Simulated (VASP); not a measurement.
# ZrH3 (P1) in VASP: single point with PBEsol

Aim: the single point of ZrH3 with PBEsol.

Program: VASP 6.6.1. These are calculated values, not measurements. Logs are shortened: lines on timing, memory, paths and dates and some standing lists are left out, and cuts for length are marked.

## 1. The cell of the first run

The typed cell holds 4 atoms: a = 3.126 Å, b = 3.126 Å, c = 3.126 Å, α = 90.00°, β = 90.00°, γ = 90.00°.

## 2. Single point, PBEsol

Contents of INCAR:

```
PREC     = Accurate       # precision mode
ENCUT    = 520            # plane-wave cutoff, eV
EDIFF    = 1E-6           # SCF threshold, eV
ISMEAR   = 0              # smearing method
SIGMA    = 0.05           # smearing width, eV
LREAL    = F              # projectors in reciprocal space
LASPH    = T              # aspherical terms in the spheres
NELM     = 60             # most SCF steps
ALGO     = Normal         # electronic algorithm
ISIF     = 2              # what is computed and relaxed
LWAVE    = F              # write WAVECAR
LCHARG   = F              # write CHGCAR
GGA      = PS             # functional
NBANDS   = 16             # bands
```

Contents of KPOINTS:

```
Automatic mesh
0
Gamma
  12 12 12
```

Contents of POSCAR:

```
ZrH3
1.0
    3.1260380000      0.0000000000      0.0000000000
    0.0000000000      3.1260380000      0.0000000000
    0.0000000000      0.0000000000      3.1260380000
Zr H
1 3
Direct
   -0.0133917569     -0.0248029480     -0.0388322647
    0.0000000000      0.5000000000      0.5000000000
    0.5000000000      0.0000000000      0.5000000000
    0.5000000000      0.5000000000      0.0000000000
```

Potentials or basis: VASP PAW PBE potentials, release 64 (Zr_sv, H).

The run is started by

```bash
$ cat potpaw_PBE.64/Zr_sv/POTCAR potpaw_PBE.64/H/POTCAR > POTCAR
$ mpirun -np 1 vasp_std > vasp.out
```

OUTCAR:

```text
PREC = Accurate
   ENCUT = 520
   EDIFF = 1E-6
   ISMEAR = 0
   LREAL = F
   LASPH = T
   NELM = 60
   ISIF = 2
   GGA = PS

 ion  position               nearest neighbor table
   1  0.987  0.975  0.961-   2 2.07   3 2.10   4 2.13   3 2.16   2 2.18   4 2.19   4 2.24   2 2.25
                             3 2.27   4 2.30   3 2.33   2 2.35
   2  0.000  0.500  0.500-   1 2.07   1 2.18   1 2.25   1 2.35
   3  0.500  0.000  0.500-   1 2.10   1 2.16   1 2.27   1 2.33
   4  0.500  0.500  0.000-   1 2.13   1 2.19   1 2.24   1 2.30

  LATTYP: Found a simple cubic cell.
 ALAT       =     3.1260380000

  Lattice vectors:

 A1 = (   3.1260380000,   0.0000000000,   0.0000000000)
 A2 = (   0.0000000000,   3.1260380000,   0.0000000000)
 A3 = (   0.0000000000,   0.0000000000,   3.1260380000)

Analysis of symmetry for initial positions (statically):
=====================================================================
 Subroutine PRICEL returns:
 Original cell was already a primitive cell.

 Routine SETGRP: Setting up the symmetry group for a
 simple cubic supercell.

 Subroutine GETGRP returns: Found  1 space group operations
 (whereof  1 operations were pure point group operations)
 out of a pool of 48 trial point group operations.

The static configuration has the point symmetry C_1 .

Analysis of symmetry for dynamics (positions and initial velocities):
=====================================================================
 Subroutine PRICEL returns:
 Original cell was already a primitive cell.

 Routine SETGRP: Setting up the symmetry group for a
 simple cubic supercell.

 Subroutine GETGRP returns: Found  1 space group operations
 (whereof  1 operations were pure point group operations)
 out of a pool of 48 trial point group operations.

The dynamic configuration has the point symmetry C_1 .

 Subroutine INISYM returns: Found  1 space group operations
 (whereof  1 operations are pure point group operations),
 and found     1 'primitive' translations

----------------------------------------------------------------------------------------

                                     Primitive cell

  volume of cell :      30.5480

  direct lattice vectors                    reciprocal lattice vectors
     3.126038000  0.000000000  0.000000000     0.319893744  0.000000000  0.000000000
     0.000000000  3.126038000  0.000000000     0.000000000  0.319893744  0.000000000
     0.000000000  0.000000000  3.126038000     0.000000000  0.000000000  0.319893744

  length of vectors
     3.126038000  3.126038000  3.126038000     0.319893744  0.319893744  0.319893744

  position of ions in fractional coordinates (direct lattice)
     0.986608243  0.975197052  0.961167735
     0.000000000  0.500000000  0.500000000
     0.500000000  0.000000000  0.500000000
     0.500000000  0.500000000  0.000000000

  ion indices of the primitive-cell ions
   primitive index   ion index
                 1           1
                 2           2
                 3           3
                 4           4

----------------------------------------------------------------------------------------

 KPOINTS: Automatic mesh

Automatic generation of k-mesh.
 Grid dimensions read from file:
 generate k-points for:   12   12   12

 Generating k-lattice:

  Cartesian coordinates                     Fractional coordinates (reciprocal lattice)
     0.026657812  0.000000000  0.000000000     0.083333333  0.000000000  0.000000000
     0.000000000  0.026657812  0.000000000     0.000000000  0.083333333  0.000000000
     0.000000000  0.000000000  0.026657812     0.000000000  0.000000000  0.083333333

  Length of vectors
     0.026657812  0.026657812  0.026657812

  Shift w.r.t. Gamma in fractional coordinates (k-lattice)
     0.000000000  0.000000000  0.000000000

 Subroutine IBZKPT returns following result:
 ===========================================

 Found    868 irreducible k-points:

 Following reciprocal coordinates:
            Coordinates               Weight
  0.000000  0.000000  0.000000      1.000000
  0.083333  0.000000  0.000000      2.000000
  0.000000  0.083333  0.000000      2.000000
  0.000000  0.000000  0.083333      2.000000
  0.166667  0.000000  0.000000      2.000000
  0.000000  0.166667  0.000000      2.000000
[... 16 lines left out ...]
 -0.083333  0.083333  0.000000      2.000000
 -0.083333  0.000000  0.083333      2.000000
 [... further k-points ...]
   k-points           NKPTS =    868   k-points in BZ     NKDIM =    868   number of bands    NBANDS=     16
   number of dos      NEDOS =    301   number of ions     NIONS =      4
   total plane-waves  NPLWV =  13824
   dimension x,y,z NGX =    24 NGY =   24 NGZ =   24
   dimension x,y,z NGXF=    48 NGYF=   48 NGZF=   48
   ions per type =               1   3
   NGX,Y,Z   is equivalent  to a cutoff of  12.76, 12.76, 12.76 a.u.
   NGXF,Y,Z  is equivalent  to a cutoff of  25.53, 25.53, 25.53 a.u.
 SYSTEM =  unknown system
   PREC   = accura    normal or accurate (medium, high low for compatibility)
   ISTART =      0    job   : 0-new  1-cont  2-samecut
   ICHARG =      2    charge: 1-file 2-atom 10-const
   ISPIN  =      1    spin polarized calculation?
   LNONCOLLINEAR =      F non collinear calculations
   LSORBIT =      F    spin-orbit coupling
   LASPH  =      T    aspherical Exc in radial PAW
   ENCUT  =  520.0 eV  38.22 Ry    6.18 a.u.   5.81  5.81  5.81*2*pi/ulx,y,z
   NELM   =     60;   NELMIN=  2; NELMDL= -5     # of ELM steps
   EDIFF  = 0.1E-05   stopping-criterion for ELM
   LREAL  =      F    real-space projection
   EDIFFG = 0.1E-04   stopping-criterion for IOM
   NSW    =      0    number of steps for IOM
   IBRION =     -1    ionic relax: 0-MD 1-quasi-New 2-CG
   NFREE  =      0    steps in history (QN), initial steepest desc. (CG)
   ISIF   =      2    stress and relaxation
   ISYM   =      2    0-nonsym 1-usesym 2-fastsym
   POTIM  = 0.5000    time-step for ionic-motion
   TEBEG  =    0.0;   TEEND  =   0.0 temperature during run
   PSTRESS=    0.0 pullay stress
   NELECT =      15.0000    total number of electrons
   NUPDOWN=      -1.0000    fix difference up-down
   EMIN   =  10.00;   EMAX   =-10.00  energy-range for DOS
   EFERMI =   0.00;   METHOD = LEGACY
   ISMEAR =     0;   SIGMA  =   0.05  broadening in eV -4-tet -1-fermi 0-gaus
   EFERMI_NEDOS =   21; number of points for ismear=-14 and -15
   IALGO  =     38    algorithm
   IMIX   =      4    mixing-type and parameters
     AMIX     =   0.40;   BMIX     =  1.00
     AMIX_MAG =   1.60;   BMIX_MAG =  1.00
  volume/ion in A,a.u.               =       7.64        51.54
  Fermi-wavevector in a.u.,A,eV,Ry     =   1.291549  2.440674 22.695874  1.668100
  Thomas-Fermi vector in A             =   2.423312
   LORBIT       =      0    0 simple, 1 ext, 2 COOP (PROOUT), +10 PAW based schemes
   GGA     = PS    functional components
   LHFCALC =     F    Hartree Fock is set to
   AEXX    =    0.0000 exact exchange contribution
   IVDW    =     0    specifies the selected vdW correction
   LEPSILON=     F    determine dielectric tensor
   LRPA    =     F    only Hartree local field effects (RPA)
 non-spin polarized calculation
 Gauss-broadening in eV      SIGMA  =   0.05
  energy-cutoff  :      520.00
  volume of cell :       30.55
 maximum number of plane-waves:       840
   NGX = 11   NGY = 11   NGZ = 11

 number of electron      15.0000001 magnetization

 Free energy of the ion-electron system (eV)
  ---------------------------------------------------
  ext. energy  EPLUGINS =         0.00000000
  ---------------------------------------------------
  free energy    TOTEN  =       -20.31214037 eV

  energy without entropy =      -20.31066408  energy(sigma->0) =      -20.31140222

 E-fermi :   7.6374     XC(G=0): -11.3036

 val. band max:        7.6340016097   @ k =  -0.1667   0.3333   0.1667
 cond. band min:       7.6382258366   @ k =   0.3333  -0.1667   0.1667
 fundamental gap:      0.0042242269
 Fermi energy:         7.6374283746

 k-point     1 :       0.0000    0.0000    0.0000
  band No.  band energies     occupation
      1     -41.4389      2.00000
      2     -19.1969      2.00000
      3     -19.1943      2.00000
      4     -19.1891      2.00000
      5      -2.4320      2.00000
      6       3.5365      2.00000
[... 8 lines left out ...]
     15      16.4430      0.00000
     16      20.8196      0.00000

 k-point     2 :       0.0833    0.0000    0.0000
  band No.  band energies     occupation
      1     -41.4342      2.00000
      2     -19.2502      2.00000
      3     -19.1905      2.00000
      4     -19.1846      2.00000
      5      -2.2966      2.00000
      6       3.5669      2.00000
[... 8 lines left out ...]
     15      16.7193      0.00000
     16      21.4605      0.00000

 k-point     3 :       0.0000    0.0833    0.0000
  band No.  band energies     occupation
      1     -41.4342      2.00000
      2     -19.2480      2.00000
      3     -19.1919      2.00000
      4     -19.1853      2.00000
      5      -2.2968      2.00000
      6       3.5789      2.00000
[... 8 lines left out ...]
     15      16.7463      0.00000
     16      21.4665      0.00000

 k-point     4 :       0.0000    0.0000    0.0833
  band No.  band energies     occupation
      1     -41.4343      2.00000
      2     -19.2440      2.00000
      3     -19.1919      2.00000
      4     -19.1893      2.00000
      5      -2.2973      2.00000
      6       3.6210      2.00000
[... 8 lines left out ...]
     15      16.6315      0.00000
     16      21.4798      0.00000

 k-point     5 :       0.1667    0.0000    0.0000
  band No.  band energies     occupation
      1     -41.4215      2.00000
      2     -19.3950      2.00000
      3     -19.1784      2.00000
      4     -19.1723      2.00000
      5      -1.9071      2.00000
      6       3.5814      2.00000
[... 8 lines left out ...]
     15      17.5144      0.00000
     16      23.0565      0.00000

 k-point     6 :       0.0000    0.1667    0.0000
  band No.  band energies     occupation
      1     -41.4216      2.00000
      2     -19.3925      2.00000
      3     -19.1799      2.00000
      4     -19.1731      2.00000
      5      -1.9079      2.00000
      6       3.6005      2.00000
[... 8 lines left out ...]
     15      17.4822      0.00000
     16      23.0701      0.00000
[... 267 lines left out ...]
 k-point    21 :       0.0000    0.0833    0.0833
  band No.  band energies     occupation
      1     -41.4296      2.00000
      2     -19.2486      2.00000
      3     -19.2335      2.00000
      4     -19.1873      2.00000
      5      -2.1641      2.00000
      6       3.6667      2.00000
[... 8 lines left out ...]
     15      17.1553      0.00000
     16      22.0198      0.00000

 k-point    22 :       0.0833    0.0000    0.0833
  band No.  band energies     occupation
      1     -41.4296      2.00000
      2     -19.2494      2.00000
      3     -19.2351      2.00000
      4     -19.1850      2.00000
      5      -2.1639      2.00000
      6       3.6486      2.00000
[... 8 lines left out ...]
     15      17.0840      0.00000
     16      22.0218      0.00000

 k-point    23 :      -0.0833    0.0833    0.0000
  band No.  band energies     occupation
      1     -41.4296      2.00000
      2     -19.2491      2.00000
      3     -19.2395      2.00000
      4     -19.1810      2.00000
      5      -2.1635      2.00000
      6       3.6260      2.00000
[... 8 lines left out ...]
     15      16.9347      0.00000
     16      22.0253      0.00000

 k-point    24 :      -0.0833    0.0000    0.0833
  band No.  band energies     occupation
      1     -41.4296      2.00000
      2     -19.2477      2.00000
      3     -19.2367      2.00000
      4     -19.1850      2.00000
      5      -2.1640      2.00000
      6       3.6474      2.00000
[... 8 lines left out ...]
     15      17.0289      0.00000
     16      22.0263      0.00000

 [... further k-points ...]
[... 5 lines left out ...]
  --------------------------------------------------------------------------------------
  -------------------------------------------------------------------------------------
  Total       -0.7296815     -0.6691688     -0.5382991      0.0688803      0.2122258      0.1118356
  in kB      -38.2702355    -35.0964761    -28.2326400      3.6126261     11.1307921      5.8655371
  external PRESSURE =     -33.8664505 kB  Pullay stress =       0.0000000 kB

 VOLUME and BASIS-vectors are now :
 -----------------------------------------------------------------------------
  energy-cutoff  :      520.00
  volume of cell :       30.55
      direct lattice vectors                 reciprocal lattice vectors
     3.126038000  0.000000000  0.000000000     0.319893744  0.000000000  0.000000000
     0.000000000  3.126038000  0.000000000     0.000000000  0.319893744  0.000000000
     0.000000000  0.000000000  3.126038000     0.000000000  0.000000000  0.319893744

 POSITION                                       TOTAL-FORCE (eV/Angst)
 -----------------------------------------------------------------------------------
      3.08417      3.04850      3.00465         0.243291      0.446443      0.675293
      0.00000      1.56302      1.56302        -0.062112     -0.177098     -0.252314
      1.56302      0.00000      1.56302        -0.095174     -0.115927     -0.241299
      1.56302      1.56302      0.00000        -0.086005     -0.153418     -0.181681
 -----------------------------------------------------------------------------------
    total drift:                               -0.000081      0.000098     -0.000064

  FREE ENERGIE OF THE ION-ELECTRON SYSTEM (eV)
  ---------------------------------------------------
  free  energy   TOTEN  =       -20.3121403730 eV

  energy  without entropy=      -20.3106640768  energy(sigma->0) =      -20.31140222
```

Wall time 85 s (1 thread of Intel Xeon 6975P-C (Granite Rapids), shared host); peak memory 0.46 GiB.

What came out:

| Property | Result |
| --- | --- |
| Free energy | -20.3121 eV |
| Pressure | -3.4 GPa |
| Largest force | 0.845 eV/Å |

Forces on the atoms (eV/Å):
```
Zr   0.243  0.446  0.675
H   -0.062 -0.177 -0.252
H   -0.095 -0.116 -0.241
H   -0.086 -0.153 -0.182
```

Stress tensor (GPa, compression positive):
```
-3.83  0.36  0.59
 0.36 -3.51  1.11
 0.59  1.11 -2.82
```

Caveat: the PAW data sets were made with another functional, which shifts forces and pressure a little.
